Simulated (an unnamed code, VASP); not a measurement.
# One calculation of HPbNO4, two programs

```xyz
14
Lattice="6.8588 0.0000 0.0000 0.0000 4.2287 0.0000 -3.3910 0.0000 7.2746" Properties=species:S:1:pos:R:3 pbc="T T T"
H    -0.1737    3.1715    3.6904
H     3.6414    1.0572    3.5842
Pb    1.1071    1.0572    2.0728
Pb    2.3607    3.1715    5.2018
N    -1.3602    3.1715    6.0792
N     4.8280    1.0572    1.1954
O     0.7313    3.1715    3.2982
O    -0.1410    3.1715    6.3217
O    -2.2099    3.1715    7.0227
O    -1.7846    3.1715    4.8707
O     2.7365    1.0572    3.9764
O     3.6087    1.0572    0.9529
O     5.6777    1.0572    0.2519
O     5.2524    1.0572    2.4039
```

Alike in both runs: task single point; functional r2SCANh; k mesh 2 × 3 × 2; occupations fermi-dirac, width 0.05 eV; no spin polarisation.

|  | VASP | unnamed code |
| --- | --- | --- |
| version | VASP 6.6.1 | unnamed code |
| potentials or method | VASP PAW PBE potentials, release 64 (H, Pb_d, N, O) | unnamed-code PAW |
| plane-wave cutoff (eV) | 520 | 500 |
| valence electrons in the cell | 88 | 88 |

VASP gave:

- gap on the k mesh at the Fermi level (eV): 4.23
- least direct gap on the mesh (eV): 4.56
- pressure (GPa): -3.4
- traceless stress, the component that is largest in VASP (GPa): 1.37
- rms of the force components (eV/Å): 0.256

Task: Estimate the unnamed code's values.

Result: gap on the k mesh at the Fermi level (eV): 4.26; least direct gap on the mesh (eV): 4.61; pressure (GPa): -4.3; traceless stress, the component that is largest in VASP (GPa): 2.46; rms of the force components (eV/Å): 0.462.

VASP's potentials were made for PBE, not for r2SCANh. Atom by atom the forces differ by 0.215 eV/Å (rms over components).

The k mesh is coarse, so the values compare programs but aren't converged. Spin-orbit coupling is off throughout. Noted on VASP's run: the standard files for N, O and F lose accuracy on very short bonds. Noted on the unnamed code's run: odd divisions of the mesh miss points on the zone boundary, where band edges often lie, so the gap on the mesh can be too wide.

Cost of the runs:

|  | VASP | unnamed code |
| --- | --- | --- |
| wall time | not given | 30 s |
| run on | 2 cores (one MPI rank each) | 8 threads |
| processor | Intel Xeon Platinum 8259CL (Skylake/Cascade Lake) | Arm Neoverse V1 |
| launch command | `mpirun -np 2 vasp_std > vasp.out` | `dft run input.yaml --threads 8 --pin off --max-ram 20480MiB --backend cpu --events-out ev --progress --plain --runs-dir out` |

Each run was timed once on a shared host, so it is rough. A run may also have computed things that aren't shown. The unnamed code was a development build. These times show the scale of the cost.
